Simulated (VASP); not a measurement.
# PtSe2 (P-3m1) in VASP: settings compared

PtSe2 is run at these levels: PBE-based screened hybrid with 20 % exact exchange, PBE-based screened hybrid with 25 % exact exchange, PBE-based screened hybrid with 30 % exact exchange, PBE-based screened hybrid with 40 % exact exchange; tasks: single point.

Everything below comes from runs of VASP 6.6.1. Logs are shortened: lines on timing, memory, paths and dates and some standing lists are left out, and cuts for length are marked.

## 1. The cell of the first run

The structure is trigonal, space group P-3m1 (No. 164). Conventional cell: a = 3.724 Å, b = 3.724 Å, c = 5.062 Å, α = 90.00°, β = 90.00°, γ = 120.00°. Within 3.3 Å of Pt (site symmetry -3m) lie 6 Se at 2.49 Å. Se (site symmetry 3m) has 3 Pt at 2.49 Å and 6 Se at 3.32 Å within 3.4 Å.

## 2. Single point, PBE-based screened hybrid with 20 % exact exchange

POSCAR

```
PtSe2
1.0
    3.7240000000      0.0000000000      0.0000000000
   -1.8620000000      3.2250786037      0.0000000000
    0.0000000000      0.0000000000      5.0620000000
Pt Se
1 2
Direct
    0.0000000000      0.0000000000      0.0000000000
    0.6666666667      0.3333333333      0.7500000000
    0.3333333333      0.6666666667      0.2500000000
```

INCAR.step1

```
SYSTEM = PtSe2
PREC     = Accurate       ! precision mode
ENCUT    = 520            ! plane-wave cutoff, eV
EDIFF    = 1E-5           ! SCF threshold, eV
ISMEAR   = -1             ! smearing method
SIGMA    = 0.05           ! smearing width, eV
LREAL    = .FALSE.        ! projectors in reciprocal space
LASPH    = .TRUE.         ! aspherical terms in the spheres
NELM     = 60             ! most SCF steps
ALGO     = Normal         ! electronic algorithm
ISIF     = 2              ! what is computed and relaxed
LWAVE    = .TRUE.         ! write WAVECAR
LCHARG   = .FALSE.        ! write CHGCAR
NBANDS   = 18             ! bands
GGA      = PE             ! functional
```

INCAR.step2

```
SYSTEM = PtSe2
PREC     = Accurate       ! precision mode
ENCUT    = 520            ! plane-wave cutoff, eV
EDIFF    = 1E-6           ! SCF threshold, eV
ISMEAR   = -1             ! smearing method
SIGMA    = 0.05           ! smearing width, eV
LREAL    = .FALSE.        ! projectors in reciprocal space
LASPH    = .TRUE.         ! aspherical terms in the spheres
NELM     = 60             ! most SCF steps
ALGO     = Normal         ! electronic algorithm
ISIF     = 2              ! what is computed and relaxed
LWAVE    = .FALSE.        ! write WAVECAR
LCHARG   = .FALSE.        ! write CHGCAR
GGA      = PE             ! functional
LHFCALC  = .TRUE.         ! exact exchange
AEXX     = 0.2            ! exact-exchange fraction
HFSCREEN = 0.2            ! screening, 1/A
PRECFOCK = Normal       
NBANDS   = 18             ! bands
ISTART   = 1
```

KPOINTS

```
Automatic mesh
0
G
  4 4 3
  0 0 0
```

Potentials or basis: VASP PAW PBE potentials, release 64 (Pt, Se).

On the command line:

```
> cat potpaw_PBE.64/Pt/POTCAR potpaw_PBE.64/Se/POTCAR > POTCAR
> cp INCAR.step1 INCAR
> mpirun -np 1 vasp_std > vasp.out
> cp INCAR.step2 INCAR
> mpirun -np 1 vasp_std > vasp.out
```

OUTCAR:

```text
SYSTEM = PtSe2
   PREC = Accurate
   ENCUT = 520
   EDIFF = 1E-6
   ISMEAR = -1
   LREAL = .FALSE.
   LASPH = .TRUE.
   NELM = 60
   ISIF = 2
   GGA = PE
   LHFCALC = .TRUE.
   AEXX = 0.2
   HFSCREEN = 0.2
   PRECFOCK = Normal
   ISTART = 1

 ion  position               nearest neighbor table
   1  0.000  0.000  0.000-   2 2.49   3 2.49   2 2.49   3 2.49   2 2.49   3 2.49
   2  0.667  0.333  0.750-   1 2.49   1 2.49   1 2.49
   3  0.333  0.667  0.250-   1 2.49   1 2.49   1 2.49

  LATTYP: Found a hexagonal cell.
 ALAT       =     3.7240000000
 C/A-ratio  =     1.3592910849

  Lattice vectors:

 A1 = (   3.7240000000,   0.0000000000,   0.0000000000)
 A2 = (  -1.8620000000,   3.2250786037,   0.0000000000)
 A3 = (   0.0000000000,   0.0000000000,   5.0620000000)

Analysis of symmetry for initial positions (statically):
=====================================================================
 Subroutine PRICEL returns:
 Original cell was already a primitive cell.

 Routine SETGRP: Setting up the symmetry group for a
 hexagonal supercell.

 Subroutine GETGRP returns: Found 12 space group operations
 (whereof 12 operations were pure point group operations)
 out of a pool of 24 trial point group operations.

The static configuration has the point symmetry D_3d.

Analysis of symmetry for dynamics (positions and initial velocities):
=====================================================================
 Subroutine PRICEL returns:
 Original cell was already a primitive cell.

 Routine SETGRP: Setting up the symmetry group for a
 hexagonal supercell.

 Subroutine GETGRP returns: Found 12 space group operations
 (whereof 12 operations were pure point group operations)
 out of a pool of 24 trial point group operations.

The dynamic configuration has the point symmetry D_3d.

 Subroutine INISYM returns: Found 12 space group operations
 (whereof 12 operations are pure point group operations),
 and found     1 'primitive' translations

----------------------------------------------------------------------------------------

[... 78 lines left out ...]
   EDIFF  = 0.1E-05   stopping-criterion for ELM
   LREAL  =      F    real-space projection
   EDIFFG = 0.1E-04   stopping-criterion for IOM
   NSW    =      0    number of steps for IOM
   IBRION =     -1    ionic relax: 0-MD 1-quasi-New 2-CG
   NFREE  =      0    steps in history (QN), initial steepest desc. (CG)
   ISIF   =      2    stress and relaxation
   ISYM   =      3    0-nonsym 1-usesym 2-fastsym
   POTIM  = 0.5000    time-step for ionic-motion
   TEBEG  =    0.0;   TEEND  =   0.0 temperature during run
   PSTRESS=    0.0 pullay stress
   NELECT =      22.0000    total number of electrons
   NUPDOWN=      -1.0000    fix difference up-down
   EMIN   =  10.00;   EMAX   =-10.00  energy-range for DOS
   EFERMI =   0.00;   METHOD = LEGACY
   ISMEAR =    -1;   SIGMA  =   0.05  broadening in eV -4-tet -1-fermi 0-gaus
   EFERMI_NEDOS =   21; number of points for ismear=-14 and -15
   IALGO  =     38    algorithm
   IMIX   =      1    mixing-type and parameters
     AMIX     =   0.40;   BMIX     =  1.00
     AMIX_MAG =   1.60;   BMIX_MAG =  1.00
  volume/ion in A,a.u.               =      20.27       136.76
  Fermi-wavevector in a.u.,A,eV,Ry     =   1.166608  2.204570 18.517184  1.360975
  Thomas-Fermi vector in A             =   2.303119
   LORBIT       =      0    0 simple, 1 ext, 2 COOP (PROOUT), +10 PAW based schemes
   GGA     = PE    functional components
   LHFCALC =     T    Hartree Fock is set to
   PRECFOCK=normal    Normal, Fast or Accurate (Low or Medium for compatibility)
   ENCUT4O =  -1.0   cutoff for four orbital integrals eV
   NKREDX  =     1    reduce k-point grid by
   NKREDY  =     1    reduce k-point grid by
   NKREDZ  =     1    reduce k-point grid by
   AEXX    =    0.2000 exact exchange contribution
   HFSCREEN=    0.2000 screening length (either q_TF or 0.3 A-1)
   HFSCREENC=   0.2000 screening length for correlation (either q_TF or 0.3 A-1)
   ENCUTFOCK=  -1.0 apply spherical cutoff to Coloumb kernel
   IVDW    =     0    specifies the selected vdW correction
   LEPSILON=     F    determine dielectric tensor
   LRPA    =     F    only Hartree local field effects (RPA)
 non-spin polarized calculation
  energy-cutoff  :      520.00
  volume of cell :       60.80
 maximum number of plane-waves:      1654
 NGX is ok and might be reduce to    28

 number of electron      21.9999999 magnetization

 Free energy of the ion-electron system (eV)
  ---------------------------------------------------
  ext. energy  EPLUGINS =         0.00000000
  ---------------------------------------------------
  free energy    TOTEN  =       -16.65804733 eV

  energy without entropy =      -16.65176753  energy(sigma->0) =      -16.65490743

 E-fermi :   6.5335     XC(G=0):  -9.1493

 val. band max:        5.6835283987   @ k =   0.0000   0.2500   0.3333
 cond. band min:       6.6191254613   @ k =   0.0000   0.2500   0.3333
 fundamental gap:      0.9355970626
 Fermi energy:         6.5334811440

 k-point     1 :       0.0000    0.0000    0.0000
  band No.  band energies     occupation
      1     -10.7496      2.00000
      2      -7.6627      2.00000
      3      -1.7152      2.00000
      4      -0.8828      2.00000
      5      -0.8828      2.00000
      6       1.4920      2.00000
[... 166 lines left out ...]
      5       0.0913      2.00000
      6       0.7007      2.00000
[... 10 lines left out ...]
     17      15.8990      0.00000
     18      16.0073      0.00000

------------------------ aborting loop because EDIFF is reached ----------------------------------------

  FORCE on cell =-STRESS in cart. coord.  units (eV):
  Direction    XX          YY          ZZ          XY          YZ          ZX
  --------------------------------------------------------------------------------------
  -------------------------------------------------------------------------------------
  Total        1.3805921      1.3805921      0.8564529      0.0000000      0.0000000      0.0000000
  in kB       36.3834480     36.3834480     22.5705397      0.0000000      0.0000000      0.0000000
  external PRESSURE =      31.7791452 kB  Pullay stress =       0.0000000 kB

 VOLUME and BASIS-vectors are now :
 -----------------------------------------------------------------------------
  energy-cutoff  :      520.00
  volume of cell :       60.80
      direct lattice vectors                 reciprocal lattice vectors
     3.724000000  0.000000000  0.000000000     0.268528464  0.155034981  0.000000000
    -1.862000000  3.225078604  0.000000000     0.000000000  0.310069962  0.000000000
     0.000000000  0.000000000  5.062000000     0.000000000  0.000000000  0.197550375

 POSITION                                       TOTAL-FORCE (eV/Angst)
 -----------------------------------------------------------------------------------
      0.00000      0.00000      0.00000         0.000000      0.000000      0.000000
      1.86200      1.07503      3.79650        -0.000000      0.000000     -0.143025
     -0.00000      2.15005      1.26550         0.000000      0.000000      0.143025
 -----------------------------------------------------------------------------------
    total drift:                               -0.000001     -0.000001      0.000025

  FREE ENERGIE OF THE ION-ELECTRON SYSTEM (eV)
  ---------------------------------------------------
  free  energy   TOTEN  =       -16.6580473320 eV

  energy  without entropy=      -16.6517675274  energy(sigma->0) =      -16.65490743
```

OSZICAR.step1:

```text
N       E                     dE             d eps       ncg     rms          rms(c)
DAV:   1     0.108853936132E+03    0.10885E+03   -0.10213E+04   324   0.108E+03
DAV:   2    -0.993422884520E+01   -0.11879E+03   -0.11546E+03   392   0.211E+02
DAV:   3    -0.149654778420E+02   -0.50312E+01   -0.49910E+01   400   0.432E+01
DAV:   4    -0.150071900859E+02   -0.41712E-01   -0.41683E-01   392   0.406E+00
DAV:   5    -0.150076171745E+02   -0.42709E-03   -0.42707E-03   384   0.426E-01    0.131E+01
DAV:   6    -0.144665161852E+02    0.54110E+00   -0.43715E+00   348   0.178E+01    0.808E+00
DAV:   7    -0.142647935628E+02    0.20172E+00   -0.86381E-01   342   0.851E+00    0.408E+00
DAV:   8    -0.142480868068E+02    0.16707E-01   -0.47673E-02   356   0.153E+00    0.802E-01
DAV:   9    -0.142456274804E+02    0.24593E-02   -0.78376E-03   366   0.799E-01    0.169E-01
DAV:  10    -0.142457816942E+02   -0.15421E-03   -0.10753E-03   384   0.203E-01    0.376E-02
DAV:  11    -0.142457903367E+02   -0.86425E-05   -0.42767E-05   410   0.484E-02
   1 F= -.14245790E+02 E0= -.14242220E+02  d E =-.714041E-02
```

Run time: 9.6 min. Hardware: 1 thread of Intel Xeon 6975P-C (Granite Rapids), shared host; peak memory 0.28 GiB.

Results:

| Quantity | Value |
| --- | --- |
| Free energy | -16.6580 eV |
| Pressure | 3.2 GPa |
| Largest force | 0.143 eV/Å |
| Band gap on the k mesh | zero (bands 11 and 12 overlap by 0.18 eV) |

Forces in eV/Å, atoms in the order of the input:
```
Pt   0.000  0.000  0.000
Se   0.000  0.000 -0.143
Se   0.000  0.000  0.143
```

Stress tensor (GPa, compression positive):
```
3.64 0.00 0.00
0.00 3.64 0.00
0.00 0.00 2.26
```

Caveat: the k points lie up to 0.49 Å⁻¹ apart; the PAW data sets were made with another functional, which shifts forces and pressure a little; spin-orbit coupling is left out, which moves the levels of the heavy elements.

## 3. Single point, PBE-based screened hybrid with 25 % exact exchange

POSCAR is that of step 2.

INCAR.step1

```
ALGO     = Normal         # electronic algorithm
EDIFF    = 1E-5           # SCF threshold, eV
ENCUT    = 520            # plane-wave cutoff, eV
GGA      = PE             # functional
ISIF     = 2              # what is computed and relaxed
ISMEAR   = -1             # smearing method
LASPH    = True           # aspherical terms in the spheres
LREAL    = False          # projectors in reciprocal space
LWAVE    = True           # write WAVECAR
NBANDS   = 18             # bands
NELM     = 60             # most SCF steps
PREC     = Accurate       # precision mode
SIGMA    = 0.05           # smearing width, eV
```

INCAR.step2

```
AEXX     = 0.25           # exact-exchange fraction
ALGO     = Normal         # electronic algorithm
EDIFF    = 1E-6           # SCF threshold, eV
ENCUT    = 520            # plane-wave cutoff, eV
GGA      = PE             # functional
HFSCREEN = 0.2            # screening, 1/A
ISIF     = 2              # what is computed and relaxed
ISMEAR   = -1             # smearing method
ISTART   = 1            
LASPH    = True           # aspherical terms in the spheres
LCHARG   = True           # write CHGCAR
LELF     = True           # ELF
LHFCALC  = True           # exact exchange
LREAL    = False          # projectors in reciprocal space
LVHAR    = True         
LWAVE    = False          # write WAVECAR
NBANDS   = 18             # bands
NELM     = 60             # most SCF steps
PREC     = Accurate       # precision mode
PRECFOCK = Normal       
SIGMA    = 0.05           # smearing width, eV
```

KPOINTS

```
k-points
0
Gamma
  4 4 3
```

Potentials or basis: VASP PAW PBE potentials, release 64 (Pt, Se).

On the command line:

```
> cat potpaw_PBE.64/Pt/POTCAR potpaw_PBE.64/Se/POTCAR > POTCAR
> cp INCAR.step1 INCAR
> mpirun -np 1 vasp_std > vasp.out
> cp INCAR.step2 INCAR
> mpirun -np 1 vasp_std > vasp.out
```

It took 8.1 min on 1 thread of Intel Xeon 6975P-C (Granite Rapids), shared host; peak memory 0.29 GiB.

It converged, with:

```
Free energy            : -17.2830 eV
Pressure               : 2.2 GPa
Largest force          : 0.056 eV/Å
Band gap on the k mesh : zero (bands 11 and 12 overlap by 0.14 eV)
```

Forces on the atoms (eV/Å):
```
Pt   0.000  0.000  0.000
Se   0.000  0.000 -0.056
Se   0.000  0.000  0.056
```

Stress tensor (GPa, compression positive):
```
2.52 0.00 0.00
0.00 2.52 0.00
0.00 0.00 1.71
```

Levels at points of the mesh, in eV from the Fermi level:
```
           k point  band 7  band 8  band 9  band 10  band 11  band 12  band 13  band 14  band 15  band 16
(0.00, 0.00, 0.00)   -5.30   -3.67   -1.58    -1.58     0.23     1.54     1.54     3.85     4.76     7.78
(0.50, 0.00, 0.00)   -4.85   -4.69   -4.48    -4.32    -3.83     0.78     2.61     5.19     6.25     7.54
```

Caveat: the k points lie up to 0.49 Å⁻¹ apart; the PAW data sets were made with another functional, which shifts forces and pressure a little; spin-orbit coupling is left out, which moves the levels of the heavy elements.

## 4. Single point, PBE-based screened hybrid with 30 % exact exchange

POSCAR is that of step 3.

INCAR.step1

```
ALGO = Normal
EDIFF = 1E-5
ENCUT = 520
GGA = PE
ISIF = 2
ISMEAR = -1
LASPH = T
LCHARG = F
LREAL = F
LWAVE = T
NBANDS = 18
NELM = 80
PREC = Accurate
SIGMA = 0.05
```

INCAR.step2

```
AEXX = 0.3
ALGO = Normal
EDIFF = 1E-6
ENCUT = 520
GGA = PE
HFSCREEN = 0.2
ISIF = 2
ISMEAR = -1
ISTART = 1
LASPH = T
LCHARG = F
LHFCALC = T
LREAL = F
LWAVE = F
NBANDS = 18
NELM = 80
PREC = Accurate
PRECFOCK = Normal
SIGMA = 0.05
```

KPOINTS is that of step 3.

On the command line:

```
> cat potpaw_PBE.64/Pt/POTCAR potpaw_PBE.64/Se/POTCAR > POTCAR
> cp INCAR.step1 INCAR
> mpirun -np 1 vasp_std > vasp.out
> cp INCAR.step2 INCAR
> mpirun -np 1 vasp_std > vasp.out
```

Run time: 7.7 min. Hardware: 1 thread of Intel Xeon 6975P-C (Granite Rapids), shared host; peak memory 0.28 GiB.

The run converged. Its results:

| Property | Result |
| --- | --- |
| Free energy | -17.9165 eV |
| Pressure | 1.3 GPa |
| Largest force | 0.031 eV/Å |
| Band gap on the k mesh | zero (bands 11 and 12 overlap by 0.10 eV) |

Forces in eV/Å, atoms in the order of the input:
```
Pt   0.000  0.000  0.000
Se   0.000  0.000  0.031
Se   0.000  0.000 -0.031
```

Stress tensor (GPa, compression positive):
```
1.40 0.00 0.00
0.00 1.40 0.00
0.00 0.00 1.19
```

Levels at points of the mesh, in eV from the Fermi level:
| k point | band 9 | band 10 | band 11 | band 12 | band 13 | band 14 |
| --- | --- | --- | --- | --- | --- | --- |
| (0.00, 0.00, 0.00) | -1.68 | -1.68 | 0.18 | 1.56 | 1.56 | 3.90 |
| (0.50, 0.00, 0.00) | -4.64 | -4.48 | -4.01 | 0.81 | 2.67 | 5.27 |

Caveat: the k points lie up to 0.49 Å⁻¹ apart; the PAW data sets were made with another functional, which shifts forces and pressure a little; spin-orbit coupling is left out, which moves the levels of the heavy elements.

(Continued in part 2 of 2.)

The gap in the log of VASP goes by the Fermi energy; the results here count the filled bands.